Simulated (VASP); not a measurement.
**MgZn3Te4: single point with PBE**

The system is MgZn3Te4.

```
Mg Zn Te
1.0
     6.26457    0.00000    0.00000
     0.00000    6.26457    0.00000
     0.00000    0.00000    6.26457
Mg Zn Te
1 3 4
Direct
  0.00000 0.00000 0.00000
  0.00000 0.50000 0.50000
  0.50000 0.00000 0.50000
  0.50000 0.50000 0.00000
  0.25674 0.25674 0.74326
  0.25674 0.74326 0.25674
  0.74326 0.25674 0.25674
  0.74326 0.74326 0.74326
```

* Program: VASP 6.6.1
* Task: single point
* Functional: PBE
* Potentials or basis: VASP PAW PBE potentials, release 64 (Mg, Zn, Te)
* Cutoff: 600 eV
* k mesh: 6 × 6 × 6
* Occupations: gaussian, width 0.02 eV
* Spin: no spin polarisation

| Quantity | Value |
| --- | --- |
| Pressure | 0.0 GPa |
| Largest force | 0.008 eV/Å |
| Band gap on the k mesh | 1.24 eV |

Forces on the atoms (eV/Å):
```
Mg   0.000  0.000  0.000
Zn   0.000  0.000  0.000
Zn   0.000  0.000  0.000
Zn   0.000  0.000  0.000
Te  -0.004 -0.004  0.004
Te  -0.004  0.004 -0.004
Te   0.004 -0.004 -0.004
Te   0.004  0.004  0.004
```

Levels at points of the mesh, in eV from the valence-band top:
| k point | band 28 | band 29 | band 30 | band 31 | band 32 | band 33 | band 34 | band 35 |
| --- | --- | --- | --- | --- | --- | --- | --- | --- |
| (0.00, 0.00, 0.00) | -1.77 | 0.00 | 0.00 | 0.00 | 1.24 | 2.40 | 2.40 | 2.59 |
| (0.50, 0.00, 0.00) | -1.18 | -1.18 | -0.90 | -0.90 | 2.77 | 3.11 | 3.70 | 3.71 |
| (0.50, 0.50, 0.00) | -0.84 | -0.74 | -0.71 | -0.71 | 3.13 | 3.13 | 3.38 | 3.98 |
| (0.50, 0.50, 0.50) | -0.69 | -0.67 | -0.67 | -0.67 | 1.79 | 1.79 | 1.79 | 3.04 |

It took 4.1 min on 1 thread of Oxide Virtual Turin-like Processor, on a shared host, peak memory 0.46 GiB.

Caveat: spin-orbit coupling is left out, which moves the levels of the heavy elements.
